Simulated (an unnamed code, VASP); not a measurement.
# One calculation of EuAgSeF, two programs

The input INCAR:

```
SYSTEM = EuAgSeF
PREC = Accurate ; ENCUT = 520
EDIFF = 1E-6 ; ISMEAR = 0
SIGMA = 0.02 ; LREAL = .FALSE.
LASPH = .TRUE. ; NELM = 150
ALGO = Normal ; ISIF = 2
LWAVE = .FALSE. ; LCHARG = .FALSE.
ISPIN = 2 ; MAGMOM = 7.44 7.44 0 0 0 0 0 0
LORBIT = 11 ; LMAXMIX = 6
LDAU = .TRUE. ; LDAUTYPE = 2
LDAUL = 3 -1 -1 -1 ; LDAUU = 5 0 0 0
LDAUJ = 0 0 0 0 ; LDAUPRINT = 1
GGA = PE ; NBANDS = 55
KPAR = 2
```

The input KPOINTS:

```
Automatic mesh
0
G
  6 6 4
  0 0 0
```

POSCAR

```
EuAgSeF
1.0
    4.1883606782      0.0000000000      0.0000000000
    0.0000000000      4.1883606782      0.0000000000
    0.0000000000      0.0000000000      9.3499909729
Eu Ag Se F
2 2 2 2
Direct
    0.5000000000      0.0000000000      0.3466672929
    0.0000000000      0.5000000000      0.6533327071
    0.0000000000      0.0000000000      0.0000000000
    0.5000000000      0.5000000000      0.0000000000
    0.0000000000      0.5000000000      0.1976412951
    0.5000000000      0.0000000000      0.8023587049
    0.0000000000      0.0000000000      0.5000000000
    0.5000000000      0.5000000000      0.5000000000
```

Input for the unnamed code:

```yaml
crystal:
  lattice:
    - [4.1883606782, 0.0, 0.0]
    - [0.0, 4.1883606782, 0.0]
    - [0.0, 0.0, 9.3499909729]
  atoms:
    - { symbol: Eu, position: [0.5, 0.0, 0.3466672929], spin: 7.44 }
    - { symbol: Eu, position: [0.0, 0.5, 0.6533327071], spin: 7.44 }
    - { symbol: Ag, position: [0.0, 0.0, 0.0] }
    - { symbol: Ag, position: [0.5, 0.5, 0.0] }
    - { symbol: Se, position: [0.0, 0.5, 0.1976412951] }
    - { symbol: Se, position: [0.5, 0.0, 0.8023587049] }
    - { symbol: F, position: [0.0, 0.0, 0.5] }
    - { symbol: F, position: [0.5, 0.5, 0.5] }
basis:
  ecutwfc: 420
  xc_grid: 2
kpoints:
  mp_grid: { grid: [6, 6, 4] }
  band_path: { path: [VBM, CBM], npoints: 2 }
hamiltonian:
  xc: pbe
  hubbard: { sites: [{ species: Eu, l: f, u_eff: 5.0 }] }
scf:
  occupations: { method: gaussian, width: 0.02 }
  lower_state_search: "off"
output:
  forces: true
  stress: true
  eigenvalues: true
  populations: true
  hubbard: { sites: [{ species: Eu, l: f }] }
magnetization:
  spin_polarized: true
checkpoint:
  read: start.run
  write: ck
  compress: false
  write_wavefunctions: false
  write_every: 100000
```

Alike in both runs: task single point; functional PBE; k mesh 6 × 6 × 4; occupations gaussian, width 0.02 eV; collinear spin; Hubbard terms Eu f U = 5.0 eV.

|  | VASP | unnamed code |
| --- | --- | --- |
| version | VASP 6.6.1 | unnamed code |
| potentials or method | VASP PAW PBE potentials, release 64 (Eu, Ag, Se, F) | scalar-relativistic, plane waves, PAW |
| plane-wave cutoff (eV) | 520 | 420 |
| valence electrons in the cell | 82 | 118 |

|  | VASP | unnamed code | unnamed code less VASP |
| --- | --- | --- | --- |
| gap on the k mesh at the Fermi level (eV) | 0.39 | 0.69 | +0.294 |
| least direct gap on the mesh (eV) | 0.39 | 0.70 | +0.306 |
| pressure (GPa) | 0.0 | 0.0 | +0.05 |
| rms of the force components (eV/Å) | 0.007 | 0.000 | -0.0065 |
| net moment per atom (μB) | 1.75 | 1.75 | 0.000 |
| size of the moment on the site where the two differ most (μB) | 6.72 | 6.76 | +0.038 |

Site moments also hang on the region over which each program counts them. The programs project onto different local orbitals, so the same U acts differently, and such runs can settle in different states. Atom by atom the forces differ by 0.006 eV/Å (rms over components). VASP's potentials hold 82 valence electrons a cell and the unnamed code's 118, so a difference there can come from the potentials and not from the codes. The unnamed code's warnings: stability check not made.

Spin-orbit coupling is off throughout.

Time and hardware:

|  | unnamed code | VASP |
| --- | --- | --- |
| wall time | 24 s | not given |
| run on | 8 threads | 2 cores (one MPI rank each) |
| processor | Arm Neoverse V1 | Intel Xeon Platinum 8259CL (Skylake/Cascade Lake) |
| launch command | `dft run input.yaml --threads 8 --pin off --max-ram 14336MiB --backend cpu --events-out ev --progress --plain --runs-dir out` | `mpirun -np 2 vasp_std > vasp.out` |

Each run was timed once on a shared host, so it is rough. A run may also have computed things that aren't shown. The unnamed code was a development build.
